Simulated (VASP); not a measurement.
# FeO (Fm-3m) in VASP: settings compared, part 2 of 2

VASP 6.6.1. Earlier steps stand in the parts before.

### Step 4. Elastic constants, LDA, collinear spin, ferromagnetic start

INCAR

```
SYSTEM = FeO
PREC = Accurate
ENCUT = 600
EDIFF = 1E-8
ISMEAR = -1
SIGMA = 0.05
LREAL = .FALSE.
LASPH = .TRUE.
NELM = 150
ALGO = Normal
ISIF = 3
LWAVE = .FALSE.
LCHARG = .TRUE.
ISPIN = 2
MAGMOM = 3 0
LORBIT = 11
LMAXMIX = 4
NBANDS = 18
IBRION = 6
NFREE = 2
POTIM = 0.015
NSW = 1
```

KPOINTS

```
Automatic mesh
0
G
  8 8 8
  0 0 0
```

POSCAR

```
FeO
1.0
    0.0000000000      2.1554000000      2.1554000000
    2.1554000000      0.0000000000      2.1554000000
    2.1554000000      2.1554000000      0.0000000000
Fe O
1 1
Direct
    0.0000000000      0.0000000000      0.0000000000
    0.5000000000      0.5000000000      0.5000000000
```

Potentials or basis: VASP PAW LDA potentials, release 64 (Fe, O).

The run is started by

```bash
$ cat potpaw_LDA.64/Fe/POTCAR potpaw_LDA.64/O/POTCAR > POTCAR
$ mpirun -np 1 vasp_std > vasp.out
```

OUTCAR:

```text
SYSTEM = FeO
   PREC = Accurate
   ENCUT = 600
   EDIFF = 1E-8
   ISMEAR = -1
   LREAL = .FALSE.
   LASPH = .TRUE.
   NELM = 150
   ISIF = 3
   ISPIN = 2
   LORBIT = 11
   IBRION = 6
   NFREE = 2
   POTIM = 0.015
   NSW = 1

 ion  position               nearest neighbor table
   1  0.000  0.000  0.000-   2 2.16   2 2.16   2 2.16   2 2.16   2 2.16   2 2.16
   2  0.500  0.500  0.500-   1 2.16   1 2.16   1 2.16   1 2.16   1 2.16   1 2.16

[... 1508 lines left out ...]
 --------------------------------------------------------------------------------
 XX           0.0000      0.0000      0.0000      0.0000      0.0000      0.0000
 YY           0.0000      0.0000      0.0000      0.0000      0.0000      0.0000
 ZZ           0.0000      0.0000      0.0000      0.0000      0.0000      0.0000
 XY           0.0000      0.0000      0.0000      0.0000      0.0000      0.0000
 YZ           0.0000      0.0000      0.0000      0.0000      0.0000      0.0000
 ZX           0.0000      0.0000      0.0000      0.0000      0.0000      0.0000
 --------------------------------------------------------------------------------

 TOTAL ELASTIC MODULI (kBar)
 Direction    XX          YY          ZZ          XY          YZ          ZX
 --------------------------------------------------------------------------------
 XX        1848.1829   1475.7829   1475.7829      0.0000     -0.0000     -0.0000
 YY        1475.7829   1848.1829   1475.7829      0.0000     -0.0000      0.0000
 ZZ        1475.7829   1475.7829   1848.1829      0.0000      0.0000      0.0000
 XY           0.0000      0.0000      0.0000    338.3842     -0.0000      0.0000
 YZ          -0.0000     -0.0000      0.0000     -0.0000    338.3842     -0.0000
 ZX          -0.0000      0.0000      0.0000      0.0000     -0.0000    338.3842
 --------------------------------------------------------------------------------

 total charge

# of ion       s       p       d       tot
------------------------------------------
    1        0.293   0.364   6.109   6.766
    2        1.541   3.410   0.000   4.951
--------------------------------------------------
tot          1.834   3.774   6.109  11.717

 magnetization (x)

# of ion       s       p       d       tot
------------------------------------------
    1        0.024   0.021   3.520   3.565
    2        0.030   0.285   0.000   0.315
--------------------------------------------------
tot          0.055   0.306   3.520   3.880
```

OSZICAR:

```text
N       E                     dE             d eps       ncg     rms          rms(c)
DAV:   1     0.752431913111E+02    0.75243E+02   -0.73193E+03  2240   0.103E+03
DAV:   2    -0.135682943054E+02   -0.88811E+02   -0.75449E+02  2162   0.221E+02
[... 219 lines left out ...]
DAV:   4    -0.164088980761E+02    0.65628E-05   -0.12764E-04  5220   0.865E-02    0.300E-02
DAV:   5    -0.164089032408E+02   -0.51648E-05   -0.15572E-05  4898   0.264E-02    0.110E-02
DAV:   6    -0.164089024752E+02    0.76564E-06   -0.33881E-07  5196   0.538E-03    0.712E-03
DAV:   7    -0.164089023631E+02    0.11213E-06   -0.56227E-07  4626   0.614E-03    0.113E-03
DAV:   8    -0.164089023717E+02   -0.86316E-08   -0.10601E-07  4582   0.226E-03    0.813E-04
DAV:   9    -0.164089023677E+02    0.40070E-08   -0.27447E-09  2448   0.378E-04
  17 F= -.16408902E+02 E0= -.16401267E+02  d E =-.152710E-01  mag=     3.9864
```

Run time: 4.8 min. Hardware: 1 thread of Intel Xeon 6975P-C (Granite Rapids), shared host; peak memory 0.29 GiB.

What came out:

* Net moment: 3.99 μB per cell
* Site moments: Fe +3.56; O +0.32 μB
* Valence electrons inside the program's atomic spheres: Fe 6.77; O 4.95
* Elastic constants C11, C12, C44: 169, 132, 34 GPa
* Voigt bulk modulus: 144 GPa
* Highest phonon frequency at Γ, LO-TO splitting left out: 190 cm⁻¹

Phonon frequencies in cm⁻¹ (negative: imaginary):
| q point | frequencies |
| --- | --- |
| (0.000, 0.000, 0.000) | 0 0 0 190 190 190 |

Elastic tensor in Voigt notation (GPa, in the Cartesian axes of the cell as first typed):
```
169 132 132   0   0   0
132 169 132   0   0   0
132 132 169   0   0   0
  0   0   0  34   0   0
  0   0   0   0  34   0
  0   0   0   0   0  34
```

Clamped-ion elastic tensor (GPa):
```
169 132 132   0   0   0
132 169 132   0   0   0
132 132 169   0   0   0
  0   0   0  34   0   0
  0   0   0   0  34   0
  0   0   0   0   0  34
```

On the elastic constants: the cell is under a tension of 15.6 GPa (a pressure of −15.6 GPa), the mean of the first three numbers on the first "in kB" line of OUTCAR. With IBRION = 6, VASP's tables follow a convention in which the nine constants of the upper-left block (C11, C12, …, C33) lack the cell's pressure, while stability, moduli and sound speeds follow from the slopes of stress against strain, which include it. So 15.6 GPa was taken from those nine, and the others, such as C44, are unchanged. That makes C11 169 GPa in place of 185, and the Voigt bulk modulus 144 GPa in place of 160. The table in the OUTCAR excerpt is as VASP printed it.

Caveat: the cell is under stress, which shifts elastic constants; a cell with one magnetic atom can't hold antiferromagnetic order, which such compounds often take.

### Step 5. Elastic constants, PBEsol, collinear spin, ferromagnetic start

INCAR

```
SYSTEM = FeO
PREC     = Accurate       ! precision mode
ENCUT    = 600            ! plane-wave cutoff, eV
EDIFF    = 1E-8           ! SCF threshold, eV
ISMEAR   = -1             ! smearing method
SIGMA    = 0.05           ! smearing width, eV
LREAL    = .FALSE.        ! projectors in reciprocal space
LASPH    = .TRUE.         ! aspherical terms in the spheres
NELM     = 150            ! most SCF steps
ALGO     = Normal         ! electronic algorithm
ISIF     = 3              ! what is computed and relaxed
LWAVE    = .FALSE.        ! write WAVECAR
LCHARG   = .FALSE.        ! write CHGCAR
ISPIN    = 2              ! spin polarisation
MAGMOM   = 3 0            ! initial moments
LORBIT   = 11             ! projections on sites
LMAXMIX  = 4              ! l up to which the mixer works
GGA      = PS             ! functional
NBANDS   = 18             ! bands
IBRION   = 6              ! ionic algorithm
NFREE    = 2            
POTIM    = 0.015          ! step
NSW      = 1              ! ionic steps
```

KPOINTS is that of step 4.

POSCAR is that of step 4.

Potentials or basis: VASP PAW PBE potentials, release 64 (Fe, O).

The run is started by

```bash
$ cat potpaw_PBE.64/Fe/POTCAR potpaw_PBE.64/O/POTCAR > POTCAR
$ mpirun -np 1 vasp_std > vasp.out
```

OUTCAR:

```text
SYSTEM = FeO
   PREC = Accurate
   ENCUT = 600
   EDIFF = 1E-8
   ISMEAR = -1
   LREAL = .FALSE.
   LASPH = .TRUE.
   NELM = 150
   ISIF = 3
   ISPIN = 2
   LORBIT = 11
   GGA = PS
   IBRION = 6
   NFREE = 2
   POTIM = 0.015
   NSW = 1

 ion  position               nearest neighbor table
   1  0.000  0.000  0.000-   2 2.16   2 2.16   2 2.16   2 2.16   2 2.16   2 2.16
   2  0.500  0.500  0.500-   1 2.16   1 2.16   1 2.16   1 2.16   1 2.16   1 2.16

  LATTYP: Found a face centered cubic cell.
 ALAT       =     4.3108000000

  Lattice vectors:

 A1 = (   0.0000000000,   2.1554000000,   2.1554000000)
 A2 = (   2.1554000000,   0.0000000000,   2.1554000000)
 A3 = (   2.1554000000,   2.1554000000,   0.0000000000)

Analysis of symmetry for initial positions (statically):
=====================================================================
[... 1460 lines left out ...]
 Eigenvectors and eigenvalues of the dynamical matrix
 ----------------------------------------------------

   1 f  =    6.880997 THz    43.234582 2PiTHz  229.525369 cm-1    28.457506 meV
             X         Y         Z           dx          dy          dz
      0.000000  0.000000  0.000000    -0.472739    0.000000    0.000000
      2.155400  2.155400  2.155400     0.881203   -0.000000    0.000000
[... 21 lines left out ...]
   6 f/i=    0.006498 THz     0.040831 2PiTHz    0.216765 cm-1     0.026875 meV
             X         Y         Z           dx          dy          dz
      0.000000  0.000000  0.000000    -0.773584   -0.422002    0.000000
      2.155400  2.155400  2.155400    -0.415004   -0.226392    0.000000

--------------------------------------------------------------------------------------------------------

 ELASTIC MODULI CONTR FROM IONIC RELAXATION (kBar)
 Direction    XX          YY          ZZ          XY          YZ          ZX
 --------------------------------------------------------------------------------
 XX           0.0000      0.0000      0.0000      0.0000      0.0000      0.0000
 YY           0.0000      0.0000      0.0000      0.0000      0.0000      0.0000
 ZZ           0.0000      0.0000      0.0000      0.0000      0.0000      0.0000
 XY           0.0000      0.0000      0.0000      0.0000      0.0000      0.0000
 YZ           0.0000      0.0000      0.0000      0.0000      0.0000      0.0000
 ZX           0.0000      0.0000      0.0000      0.0000      0.0000      0.0000
 --------------------------------------------------------------------------------

 TOTAL ELASTIC MODULI (kBar)
 Direction    XX          YY          ZZ          XY          YZ          ZX
 --------------------------------------------------------------------------------
 XX        2380.7628   1479.8813   1479.8813      0.0000      0.0000     -0.0000
 YY        1479.8813   2380.7628   1479.8813     -0.0000      0.0000      0.0000
 ZZ        1479.8813   1479.8813   2380.7628      0.0000     -0.0000     -0.0000
 XY           0.0000     -0.0000      0.0000    306.6225     -0.0000      0.0000
 YZ           0.0000      0.0000     -0.0000     -0.0000    306.6225      0.0000
 ZX          -0.0000      0.0000     -0.0000      0.0000      0.0000    306.6225
 --------------------------------------------------------------------------------

 total charge

# of ion       s       p       d       tot
------------------------------------------
    1        0.292   0.364   6.086   6.742
    2        1.548   3.416   0.000   4.964
--------------------------------------------------
tot          1.840   3.780   6.086  11.706

 magnetization (x)

# of ion       s       p       d       tot
------------------------------------------
    1        0.027   0.021   3.564   3.612
    2        0.030   0.273   0.000   0.303
--------------------------------------------------
tot          0.057   0.294   3.564   3.915
```

stdout:

```text
POSCAR found type information on POSCAR FeO
 POSCAR found :  2 types and       2 ions
 scaLAPACK will be used
 -----------------------------------------------------------------------------
|                                                                             |
|                                                                             |
|     You enforced a specific xc type in the INCAR file but a different       |
|     I HOPE YOU KNOW WHAT YOU ARE DOING!                                     |
[... 32 lines left out ...]
 Finite differences progress:
 bond charge predicted
 Finite differences progress:
 bond charge predicted
 Finite differences progress:
 bond charge predicted
 Finite differences progress:
 bond charge predicted
 Finite differences progress:
 bond charge predicted
 Finite differences progress:
 bond charge predicted
 Finite differences progress:
```

Wall time 19 min (1 thread of Intel Xeon 8259CL, shared host); peak memory 0.31 GiB.

Results:

```
Net moment                                              : 4.00 μB per cell
Site moments                                            : Fe +3.61; O +0.30 μB
Valence electrons inside the program's atomic spheres   : Fe 6.74; O 4.96
Elastic constants C11, C12, C44                         : 230, 140, 31 GPa
Voigt bulk modulus                                      : 170 GPa
Highest phonon frequency at Γ, LO-TO splitting left out : 230 cm⁻¹
```

Phonon frequencies in cm⁻¹ (negative: imaginary):
```tsv
q point	frequencies
(0.000, 0.000, 0.000)	0 0 0 230 230 230
```

Elastic tensor in Voigt notation (GPa, in the Cartesian axes of the cell as first typed):
```
230 140 140   0   0   0
140 230 140   0   0   0
140 140 230   0   0   0
  0   0   0  31   0   0
  0   0   0   0  31   0
  0   0   0   0   0  31
```

Clamped-ion elastic tensor (GPa):
```
230 140 140   0   0   0
140 230 140   0   0   0
140 140 230   0   0   0
  0   0   0  31   0   0
  0   0   0   0  31   0
  0   0   0   0   0  31
```

On the elastic constants: here the cell is under a tension of 8.4 GPa (a pressure of −8.4 GPa), so 8.4 GPa was taken from the nine constants of the upper-left block (C11, C12, …, C33). That makes C11 230 GPa in place of 238, and the Voigt bulk modulus 170 GPa in place of 178. The table in the OUTCAR excerpt is as VASP printed it.

Caveat: the cell is under stress, which shifts elastic constants; the PAW data sets were made with another functional, which shifts forces and pressure a little; a cell with one magnetic atom can't hold antiferromagnetic order, which such compounds often take.

### Step 6. Summary

```csv
task,level,potentials or basis,U,k mesh,cutoff (eV),smearing,tolerance level,purpose,dipole correction,k mesh for the DOS,occupations for the DOS,moment (μB)
single point,r2SCAN+U,"VASP PAW PBE potentials, release 64 (Fe, O)",Fe d U = 5.3 eV,7 × 7 × 7,580,gaussian 0.03 eV,standard,a run that is hard to end,-,-,-,4.01
single point,PBEsol,"VASP PAW PBE potentials, release 64 (Fe, O)",-,11 × 11 × 11,520,fermi-dirac 0.05 eV,-,-,no,17 × 17 × 17,tetrahedron,4.00
elastic constants,LDA,"VASP PAW LDA potentials, release 64 (Fe, O)",-,8 × 8 × 8,600,fermi-dirac 0.05 eV,-,-,no,-,-,3.99
elastic constants,PBEsol,"VASP PAW PBE potentials, release 64 (Fe, O)",-,8 × 8 × 8,600,fermi-dirac 0.05 eV,-,-,no,-,-,4.00
```

Alike in all rows: spin collinear, ferromagnetic start; cell as given.

Caveats: some runs use coarse meshes; a cell with one magnetic atom can't hold antiferromagnetic order, which such compounds often take; the PAW data sets were made with another functional, which shifts forces and pressure a little (at least some runs); the cell is under stress, which shifts elastic constants (at least some runs); semilocal functionals often make such compounds metallic where correlation or magnetic order opens a gap, which also shifts bond lengths (at least some runs).

Total energies depend on the potentials used, so only differences within one code and one set of settings carry meaning.
